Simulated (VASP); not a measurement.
# Pr2F (P6/mmm) in VASP: a series of runs, part 3 of 3

VASP 6.6.1. Earlier steps stand in the parts before.

### 6 Relaxation of cell and atoms, PBE

This run uses another cell than the first one, of 30.83 Å³/atom.

INCAR reads:

```
SYSTEM = Pr2F
PREC = Accurate
ENCUT = 600
EDIFF = 1E-7
ISMEAR = 0
SIGMA = 0.1
LREAL = .False.
LASPH = .True.
NELM = 200
ALGO = Normal
ISIF = 3
LWAVE = .False.
LCHARG = .False.
GGA = PE
IBRION = 2
NSW = 100
EDIFFG = -0.01
GGA_COMPAT = .False.
NELMIN = 4
LMAXMIX = 6
```

KPOINTS reads:

```
Automatic mesh
0
Gamma
  12 12 6
  0 0 0
```

POSCAR reads:

```
Pr2F
1.0
    3.6351673634      0.0000000000      0.0000000000
   -1.8175836817      3.1481472837      0.0000000000
    0.0000000000      0.0000000000      8.0813030556
Pr F
2 1
Direct
    0.0000000000      0.0000000000      0.7829958248
    0.0000000000      0.0000000000      0.2170041752
    0.0000000000      0.0000000000      0.5000000000
```

Potentials or basis: VASP PAW PBE potentials, release 64 (Pr_3, F), 4f in core.

Command:

```console
cat potpaw_PBE.64/Pr_3/POTCAR potpaw_PBE.64/F/POTCAR > POTCAR
mpirun -np 1 vasp_std > vasp.out
```

OUTCAR:

```text
SYSTEM = Pr2F
   PREC = Accurate
   ENCUT = 600
   EDIFF = 1E-7
   ISMEAR = 0
   LREAL = .False.
   LASPH = .True.
   NELM = 200
   ISIF = 3
   GGA = PE
   IBRION = 2
   NSW = 100
   EDIFFG = -0.01
   NELMIN = 4

 ion  position               nearest neighbor table
   1  0.000  0.000  0.783-   3 2.29   2 3.51
   2  0.000  0.000  0.217-   3 2.29   1 3.51
   3  0.000  0.000  0.500-   1 2.29   2 2.29

  LATTYP: Found a hexagonal cell.
 ALAT       =     3.6351673634
 C/A-ratio  =     2.2230896814

  Lattice vectors:

 A1 = (   3.6351673634,   0.0000000000,   0.0000000000)
 A2 = (  -1.8175836817,   3.1481472837,   0.0000000000)
 A3 = (   0.0000000000,   0.0000000000,   8.0813030556)

Analysis of symmetry for initial positions (statically):
=====================================================================
 Subroutine PRICEL returns:
 Original cell was already a primitive cell.

 Routine SETGRP: Setting up the symmetry group for a
 hexagonal supercell.

 Subroutine GETGRP returns: Found 24 space group operations
 (whereof 24 operations were pure point group operations)
 out of a pool of 24 trial point group operations.

The static configuration has the point symmetry D_6h.

Analysis of symmetry for dynamics (positions and initial velocities):
=====================================================================
 Subroutine PRICEL returns:
 Original cell was already a primitive cell.

 Routine SETGRP: Setting up the symmetry group for a
 hexagonal supercell.

 Subroutine GETGRP returns: Found 24 space group operations
 (whereof 24 operations were pure point group operations)
 out of a pool of 24 trial point group operations.

The dynamic configuration has the point symmetry D_6h.

 Subroutine INISYM returns: Found 24 space group operations
[... 124 lines left out ...]
   GGA     = PE    functional components
   LHFCALC =     F    Hartree Fock is set to
   AEXX    =    0.0000 exact exchange contribution
   IVDW    =     0    specifies the selected vdW correction
   LEPSILON=     F    determine dielectric tensor
   LRPA    =     F    only Hartree local field effects (RPA)
 conjugate gradient relaxation of ions
 non-spin polarized calculation
 Gauss-broadening in eV      SIGMA  =   0.10
  energy-cutoff  :      600.00
  volume of cell :       92.48
 maximum number of plane-waves:      3111
 NGX is ok and might be reduce to    30
   NGX = 15   NGY = 15   NGZ = 33

--------------------------------------- Ionic step        1  -------------------------------------------

 number of electron      28.9999997 magnetization

 Free energy of the ion-electron system (eV)
  ---------------------------------------------------
  ext. energy  EPLUGINS =         0.00000000
  ---------------------------------------------------
  free energy    TOTEN  =       -15.46306967 eV

  energy without entropy =      -15.45156703  energy(sigma->0) =      -15.45731835

------------------------ aborting loop because EDIFF is reached ----------------------------------------

  FORCE on cell =-STRESS in cart. coord.  units (eV):
  Direction    XX          YY          ZZ          XY          YZ          ZX
  --------------------------------------------------------------------------------------
  -------------------------------------------------------------------------------------
  Total       -0.2651933     -0.2651933     -0.1825165      0.0000000      0.0000000      0.0000000
  in kB       -4.5942249     -4.5942249     -3.1619274      0.0000000      0.0000000      0.0000000
  external PRESSURE =      -4.1167924 kB  Pullay stress =       0.0000000 kB
[... 209 lines left out ...]
--------------------------------------- Ionic step        7  -------------------------------------------

 number of electron      28.9999990 magnetization

 Free energy of the ion-electron system (eV)
  ---------------------------------------------------
  ext. energy  EPLUGINS =         0.00000000
  ---------------------------------------------------
  free energy    TOTEN  =       -15.47144353 eV

  energy without entropy =      -15.46302238  energy(sigma->0) =      -15.46723296

 E-fermi :   2.9370     XC(G=0):  -9.0224

 val. band max:        2.8915608962   @ k =   0.2500   0.2500   0.5000
 cond. band min:       2.9602734414   @ k =   0.2500   0.1667   0.5000
 fundamental gap:      0.0687125452
 Fermi energy:         2.9370431005

 k-point     1 :       0.0000    0.0000    0.0000
  band No.  band energies     occupation
      1     -33.7751      2.00000
      2     -33.7030      2.00000
      3     -22.2074      2.00000
      4     -15.7511      2.00000
      5     -15.7164      2.00000
      6     -15.1219      2.00000
[... 481 lines left out ...]
      5     -15.9052      2.00000
      6     -15.8503      2.00000
[... 10 lines left out ...]
     17       4.5272      0.00000
     18       4.7363      0.00000

 [... further k-points ...]

------------------------ aborting loop because EDIFF is reached ----------------------------------------

  FORCE on cell =-STRESS in cart. coord.  units (eV):
  Direction    XX          YY          ZZ          XY          YZ          ZX
  --------------------------------------------------------------------------------------
  -------------------------------------------------------------------------------------
  Total        0.0182607      0.0182607      0.0130666      0.0000000     -0.0000000      0.0000000
  in kB        0.3263256      0.3263256      0.2335053      0.0000000     -0.0000000      0.0000000
  external PRESSURE =       0.2953855 kB  Pullay stress =       0.0000000 kB
[... 18 lines left out ...]
  FREE ENERGIE OF THE ION-ELECTRON SYSTEM (eV)
  ---------------------------------------------------
  free  energy   TOTEN  =       -15.4714435330 eV

  energy  without entropy=      -15.4630223838  energy(sigma->0) =      -15.46723296

 reached required accuracy - stopping structural energy minimisation
```

It took 9.8 min on 1 thread of Intel Xeon Platinum 8488C (Sapphire Rapids), shared host; peak memory 0.35 GiB.

What came out:

```yaml
Free_energy: -15.4714 eV
Relaxed_volume: 29.89 Å³/atom
Relaxed_cell: a = 3.600 Å, b = 3.600 Å, c = 7.988 Å, α = 90.00°, β = 90.00°, γ = 120.00°
Space_group_after_relaxing_to_0.1_Å: P6/mmm (No. 191)
Energy_gained_by_relaxing: 2.8 meV/atom
Ionic_steps: 7
Pressure_after_relaxing: 0.0 GPa
Band_gap_on_the_k_mesh: zero (an odd number of electrons rules out a gap without spin polarisation)
```

Forces in eV/Å, atoms in the order of the input:
```
Pr   0.000  0.000 -0.002
Pr   0.000  0.000  0.002
F    0.000  0.000  0.000
```

The path:
| step | energy change (eV) | largest force (eV/Å) | pressure (GPa) | volume (Å³) |
| --- | --- | --- | --- | --- |
| 1 | 0.0000 | 0.1495 | -0.41 | 92.48 |
| 2 | -0.0041 | 0.1313 | -0.20 | 91.43 |
| 3 | -0.0069 | 0.0948 | 0.22 | 89.51 |
| 4 | -0.0081 | 0.0187 | -0.04 | 89.68 |
| 5 | -0.0081 | 0.0186 | -0.04 | 89.68 |
| 6 | -0.0081 | 0.0138 | 0.10 | 89.63 |
| 7 | -0.0084 | 0.0024 | 0.03 | 89.66 |

Final structure:
```
Pr F
1.0
     3.60012    0.00000    0.00000
    -1.80006    3.11780    0.00000
     0.00000    0.00000    7.98753
Pr F
2 1
Direct
  0.00000 0.00000 0.78699
  0.00000 0.00000 0.21301
  0.00000 0.00000 0.50000
```

Caveat: spin-orbit coupling is left out, which moves the levels of the heavy elements; the 4f electrons are frozen in the core, so they carry no moment and show no levels; the run has no spin polarisation. With open d or f shells a metallic result of PBE can be an artefact of self-interaction; +U or a hybrid may open a gap.

### 7 The runs side by side

| task | cell | k mesh | gap on the mesh (eV) | pressure (GPa) | relaxed volume (Å³/atom) | largest force (eV/Å) |
| --- | --- | --- | --- | --- | --- | --- |
| single point | a = 3.356, b = 3.356, c = 6.952 Å, angles 90.0, 90.0, 120.0°, 3 atoms, atomic positions A | 6 × 6 × 4 | none | 54.1 | - | 16.32 |
| single point | a = 3.635, b = 3.635, c = 8.081 Å, angles 90.0, 90.0, 120.0°, 3 atoms, atomic positions B | 6 × 6 × 4 | none | -0.1 | - | 0.01 |
| relaxation of cell and atoms | relaxed from a = 3.356, b = 3.356, c = 6.952 Å, angles 90.0, 90.0, 120.0°, 3 atoms, atomic positions A | 6 × 6 × 4 | none | 0.0 | 30.34 | 0.02 |
| single point | a = 3.604, b = 3.604, c = 7.998 Å, angles 90.0, 90.0, 120.0°, 3 atoms, atomic positions C | 12 × 12 × 6 | none | 0.0 | - | 0.02 |
| relaxation of cell and atoms | relaxed from a = 3.635, b = 3.635, c = 8.081 Å, angles 90.0, 90.0, 120.0°, 3 atoms, atomic positions B | 12 × 12 × 6 | none | 0.0 | 29.89 | - |

Alike in all rows: level PBE; potentials or basis VASP PAW PBE potentials, release 64 (Pr_3, F), 4f in core; no spin polarisation; cutoff (eV) 600; smearing gaussian 0.1 eV.

Caveats: some runs use coarse meshes; spin-orbit coupling is left out, which moves the levels of the heavy elements; the 4f electrons are frozen in the core, so they carry no moment and show no levels; the run has no spin polarisation; forces of over 1 eV/Å act on the atoms, so gaps and moduli don't describe the material at rest (at least some runs); the volume moved by over 15 % at a fixed basis, so the end points are rough (at least some runs).

Total energies depend on the potentials used, so only differences within one code and one set of settings carry meaning.

The gap in the log of VASP goes by the Fermi energy; the results here count the filled bands.